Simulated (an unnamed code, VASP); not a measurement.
# One calculation of ZrB, two programs

The input POSCAR:

```
ZrB
1.0
    0.0000000000      2.3250000000      2.3250000000
    2.3250000000      0.0000000000      2.3250000000
    2.3250000000      2.3250000000      0.0000000000
Zr B
1 1
Direct
    0.0000000000      0.0000000000      0.0000000000
    0.5000000000      0.5000000000      0.5000000000
```

INCAR.step1

```
SYSTEM = ZrB
ALGO = Normal ; EDIFF = 1E-5
ENCUT = 600 ; GGA = PE
ISMEAR = -1 ; LASPH = .True.
LCHARG = .False. ; LREAL = .False.
LWAVE = .True. ; NBANDS = 14
NELM = 60 ; PREC = Accurate
SIGMA = 0.05
```

File INCAR.step2:

```
SYSTEM = ZrB
AEXX = 0.2 ; AGGAC = 0.81
AGGAX = 0.72 ; ALDAC = 0.19
ALGO = Normal ; EDIFF = 1E-6
EDIFFG = -0.01 ; ENCUT = 600
GGA = B3 ; IBRION = 2
ISIF = 3 ; ISMEAR = -1
ISTART = 1 ; LASPH = .True.
LCHARG = .False. ; LHFCALC = .True.
LREAL = .False. ; LWAVE = .False.
NELM = 60 ; NSW = 60
PREC = Accurate ; PRECFOCK = Normal
SIGMA = 0.05
```

The input KPOINTS:

```
k-points
0
Gamma
  5 5 5
  0 0 0
```

File input:

```
crystal:
  lattice:
    - [0.0, 2.325, 2.325]
    - [2.325, 0.0, 2.325]
    - [2.325, 2.325, 0.0]
  atoms:
    - { symbol: Zr, position: [0.0, 0.0, 0.0] }
    - { symbol: B, position: [0.5, 0.5, 0.5] }
hamiltonian:
  xc: b3lyp
  pseudopotentials: { kind: paw }
kpoints:
  mp_grid: { grid: [5, 5, 5] }
scf:
  occupations: { method: fermi_dirac, width: 0.05 }
output:
  forces: true
  stress: true
  eigenvalues: true
relax:
  f_tol: 0.01
  max_steps: 40
  cell: { stress_tol: 0.05 }
```

Alike in both runs: task relaxation of cell and atoms; functional B3LYP; k mesh 5 × 5 × 5; occupations fermi-dirac, width 0.05 eV; no spin polarisation.

|  | VASP | unnamed code |
| --- | --- | --- |
| version | VASP 6.6.1 | unnamed code |
| potentials or method | VASP PAW PBE potentials, release 64 (Zr_sv, B) | unnamed-code PAW |
| plane-wave cutoff (eV) | 600 | 420 |
| valence electrons in the cell | 15 | 15 |

```tsv
	VASP	unnamed code	unnamed code less VASP
gap on the k mesh at the Fermi level, each at its own relaxed structure (eV)	none	none	-
relaxed volume (Å³/atom)	15.05	15.03	-0.017
relaxed cell length with the largest relative difference (Å)	3.492	3.490	-0.0013
```

VASP's potentials were made for PBE, not for B3LYP. A gap of «none» marks a metal or a gap that the smearing closes.

The k mesh is coarse, so the values compare programs but aren't converged. Noted on VASP's run: the volume moved by over 15 %. Noted on the unnamed code's run: the volume moved by over 15 %; the plane-wave basis is chosen anew once the cell has moved, so the energies of steps on either side of that aren't comparable.

Run times:

- unnamed code: 57 s of wall time on 1 NVIDIA H100 GPU, with 2 threads of an AMD EPYC 7R13 (Zen 3).

Each run was timed once on a host shared with other jobs, which can slow it. The unnamed code's time covers its whole relaxation, of 7 steps. The unnamed code was a development build. These times show the scale of the cost.
